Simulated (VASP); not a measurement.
A run of VASP 6.6.1 is set up as follows.

INCAR

```
SYSTEM = HfO2
  ALGO = Normal
  EDIFF = 1E-6
  ENCUT = 520
  GGA = PS
  ISIF = 2
  ISMEAR = 0
  LASPH = .True.
  LCHARG = .False.
  LREAL = .False.
  LWAVE = .False.
  NBANDS = 56
  NELM = 100
  PREC = Accurate
  SIGMA = 0.02
```

The input KPOINTS:

```
k-points
0
Gamma
  4 4 4
  0 0 0
```

File POSCAR:

```
HfO2
1.0
    5.0956762483      0.0000000000     -0.0019235202
    0.0000000000      5.1770571954      0.0000000000
   -0.8783917821      0.0000000000      5.1968912911
Hf O
4 8
Direct
    0.2771467363      0.4570458360      0.7081795823
    0.7228532637      0.9570458360      0.7918204177
    0.7228532637      0.5429541640      0.2918204177
    0.2771467363      0.0429541640      0.2081795823
    0.4471346445      0.7418166539      0.9799930266
    0.5528653555      0.2418166539      0.5200069734
    0.5528653555      0.2581833461      0.0200069734
    0.4471346445      0.7581833461      0.4799930266
    0.0712348915      0.3373418277      0.3408778521
    0.9287651085      0.8373418277      0.1591221479
    0.9287651085      0.6626581723      0.6591221479
    0.0712348915      0.1626581723      0.8408778521
```

Potentials or basis: VASP PAW PBE potentials, release 64 (Hf_pv, O).

The run is started by

```sh
$ cat potpaw_PBE.64/Hf_pv/POTCAR potpaw_PBE.64/O/POTCAR > POTCAR
$ mpirun -np 1 vasp_std > vasp.out
```

Task: What does it give for the largest force?

Result: 0.073 eV/Å.

Task: Predict the pressure.

Result: -3.0 GPa.

Task: What does it give for the band gap on the k mesh?

Result: 3.93 eV (least direct gap 4.03 eV).

Stress tensor (GPa, compression positive):
```
-2.98  0.00 -0.19
 0.00 -3.03  0.00
-0.19  0.00 -3.05
```

Caveat: the cell stands under tension; the PAW data sets were made with another functional, which shifts forces and pressure a little; spin-orbit coupling is left out, which moves the levels of the heavy elements. A k mesh can miss the band edges.

The PBEsol single point behind this (12 atoms in its input) took 2.4 min (wall time) on one MPI rank of Intel Xeon Platinum 8488C (Sapphire Rapids). The host was shared with other jobs.
